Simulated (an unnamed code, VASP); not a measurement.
## Two plane-wave programs on Ag2Au

Contents of INCAR:

```
SYSTEM = Ag2Au
ALGO     = Fast           ! electronic algorithm
EDIFF    = 1E-6           ! SCF threshold, eV
EDIFFG   = -0.04          ! ionic threshold
ENCUT    = 600            ! plane-wave cutoff, eV
GGA      = PE             ! functional
IBRION   = 2              ! ionic algorithm
ISIF     = 3              ! what is computed and relaxed
ISMEAR   = 0              ! smearing method
LASPH    = .True.         ! aspherical terms in the spheres
LCHARG   = .False.        ! write CHGCAR
LREAL    = .False.        ! projectors in reciprocal space
LWAVE    = .False.        ! write WAVECAR
NELM     = 80             ! most SCF steps
NSW      = 90             ! ionic steps
PREC     = Accurate       ! precision mode
SIGMA    = 0.1            ! smearing width, eV
```

Contents of KPOINTS:

```
k-points
0
Gamma
  4 4 4
  0 0 0
```

Contents of POSCAR:

```
Ag2Au
1.0
    5.0649777684      0.0000000000      0.0000000000
    0.0000000000      5.0649777684      0.0000000000
    0.0000000000      0.0000000000      5.0649777684
Ag Au
4 2
Direct
    0.2500000000      0.2500000000      0.2500000000
    0.2500000000      0.7500000000      0.7500000000
    0.7500000000      0.7500000000      0.2500000000
    0.7500000000      0.2500000000      0.7500000000
    0.0000000000      0.0000000000      0.0000000000
    0.5000000000      0.5000000000      0.5000000000
```

Input for the unnamed code:

```yaml
crystal:
  lattice:
    - [5.0649777684, 0.0, 0.0]
    - [0.0, 5.0649777684, 0.0]
    - [0.0, 0.0, 5.0649777684]
  atoms:
    - { symbol: Ag, position: [0.25, 0.25, 0.25] }
    - { symbol: Ag, position: [0.25, 0.75, 0.75] }
    - { symbol: Ag, position: [0.75, 0.75, 0.25] }
    - { symbol: Ag, position: [0.75, 0.25, 0.75] }
    - { symbol: Au, position: [0.0, 0.0, 0.0] }
    - { symbol: Au, position: [0.5, 0.5, 0.5] }
basis:
  ecutwfc: 420
kpoints:
  mp_grid: { grid: [4, 4, 4] }
hamiltonian:
  xc: pbe
scf:
  occupations: { method: gaussian, width: 0.1 }
  lower_state_search: "off"
output:
  forces: true
  stress: true
  eigenvalues: true
relax:
  adjacent_minimum: "off"
  f_tol: 0.04
  max_steps: 70
  cell: { stress_tol: 0.4 }
```

Alike in both runs: task relaxation of cell and atoms; functional PBE; k mesh 4 × 4 × 4; occupations gaussian, width 0.1 eV; no spin polarisation.

```csv
,VASP,unnamed code
version,VASP 6.6.1,unnamed code
potentials or method,"VASP PAW PBE potentials, release 64 (Ag, Au), cutoff 600 eV","scalar-relativistic, plane waves, PAW"
valence electrons in the cell,66,114
```

The unnamed code gave:

* gap on the k mesh at the Fermi level, each at its own relaxed structure (eV): none
* relaxed volume (Å³/atom): 36.08
* relaxed cell length with the largest relative difference (Å): 6.004

Task: Which values does VASP return?

Result: gap on the k mesh at the Fermi level, each at its own relaxed structure (eV): none; relaxed volume (Å³/atom): 36.16; relaxed cell length with the largest relative difference (Å): 6.009.

A gap of «none» marks a metal or a gap that the smearing closes. VASP's potentials hold 66 valence electrons a cell and the unnamed code's 114, so a difference there can come from the potentials and not from the codes.

Neither program's run includes spin-orbit coupling. Noted on VASP's run: the volume moved by over 15 %.

Run times:

|  | unnamed code | VASP |
| --- | --- | --- |
| wall time | 77 s | not given |
| run on | 1 thread | 1 core |
| processor | Arm Neoverse V1 | Intel Xeon Platinum 8375C (Ice Lake) |
| launch command | `dft run input.yaml --threads 1 --pin off --max-ram 2560MiB --backend cpu --events-out ev --progress --plain --runs-dir out` | `mpirun -np 1 vasp_std > vasp.out` |

Each run was timed once on a host shared with other jobs, which can slow it. The unnamed code's time covers its whole relaxation, of 9 steps. The unnamed code was a development build. These times show the scale of the cost.
